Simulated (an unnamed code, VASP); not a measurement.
Two plane-wave programs on Y2Si

The input INCAR:

```
  PREC = Accurate
  ENCUT = 600
  EDIFF = 1E-7
  ISMEAR = 0
  SIGMA = 0.1
  LREAL = F
  LASPH = T
  NELM = 80
  ALGO = Fast
  ISIF = 3
  LWAVE = F
  LCHARG = F
  GGA = PE
  IBRION = 2
  NSW = 100
  EDIFFG = -0.01
```

File KPOINTS:

```
Automatic mesh
0
Gamma
  8 8 8
```

The input POSCAR:

```
Y2Si
1.0
    0.0000000000      4.2952897509      4.2952897509
    4.2952897509      0.0000000000      4.2952897509
    4.2952897509      4.2952897509      0.0000000000
Y Si
4 2
Direct
    0.1250000000      0.1250000000      0.1250000000
    0.6250000000      0.1250000000      0.1250000000
    0.1250000000      0.1250000000      0.6250000000
    0.1250000000      0.6250000000      0.1250000000
    0.5000000000      0.5000000000      0.5000000000
    0.7500000000      0.7500000000      0.7500000000
```

Input for the unnamed code:

```yaml
crystal:
  lattice:
    - [0.0, 4.2952897509, 4.2952897509]
    - [4.2952897509, 0.0, 4.2952897509]
    - [4.2952897509, 4.2952897509, 0.0]
  atoms:
    - { symbol: "Y", position: [0.125, 0.125, 0.125] }
    - { symbol: "Y", position: [0.625, 0.125, 0.125] }
    - { symbol: "Y", position: [0.125, 0.125, 0.625] }
    - { symbol: "Y", position: [0.125, 0.625, 0.125] }
    - { symbol: Si, position: [0.5, 0.5, 0.5] }
    - { symbol: Si, position: [0.75, 0.75, 0.75] }
basis:
  ecutwfc: 420
kpoints:
  mp_grid: { grid: [8, 8, 8] }
hamiltonian:
  xc: pbe
scf:
  occupations: { method: gaussian, width: 0.1 }
output:
  forces: true
  stress: true
  eigenvalues: true
relax:
  adjacent_minimum: "off"
  f_tol: 0.01
  max_steps: 80
  cell: { stress_tol: 0.05 }
```

Alike in both runs: task relaxation of cell and atoms; functional PBE; k mesh 8 × 8 × 8; occupations gaussian, width 0.1 eV; no spin polarisation.

```csv
,VASP,unnamed code
version,VASP 6.6.1,unnamed code
potentials or method,"VASP PAW PBE potentials, release 64 (Y_sv, Si)","scalar-relativistic, plane waves, PAW"
plane-wave cutoff (eV),600,420
valence electrons in the cell,52,52
```

The unnamed code gave:

```
gap on the k mesh at the Fermi level, each at its own relaxed structure (eV)  : none
relaxed volume (Å³/atom)                                                      : 26.21
relaxed length of the cell vector where the two differ most in proportion (Å) : 6.058
```

Question: Estimate VASP's values.

Answer: gap on the k mesh at the Fermi level, each at its own relaxed structure (eV): none; relaxed volume (Å³/atom): 26.18; relaxed length of the cell vector where the two differ most in proportion (Å): 6.056.

A gap of «none» marks a metal or a gap that the smearing closes.

How long it took:

|  | unnamed code | VASP |
| --- | --- | --- |
| wall time | 15 s | not given |
| run on | 1 thread | 1 core |
| processor | Intel Xeon 6975P-C (Granite Rapids) | Intel Xeon Platinum 8259CL (Skylake/Cascade Lake) |
| launch command | `dft run input.yaml --threads 1 --pin off --max-ram 2560MiB --backend cpu --events-out ev --progress --plain --runs-dir out` | `mpirun -np 1 vasp_std > vasp.out` |

Each time is that of a single run on a host shared with other jobs, which can slow it. The unnamed code's time covers its whole relaxation, of 3 steps. The unnamed code was a development build.
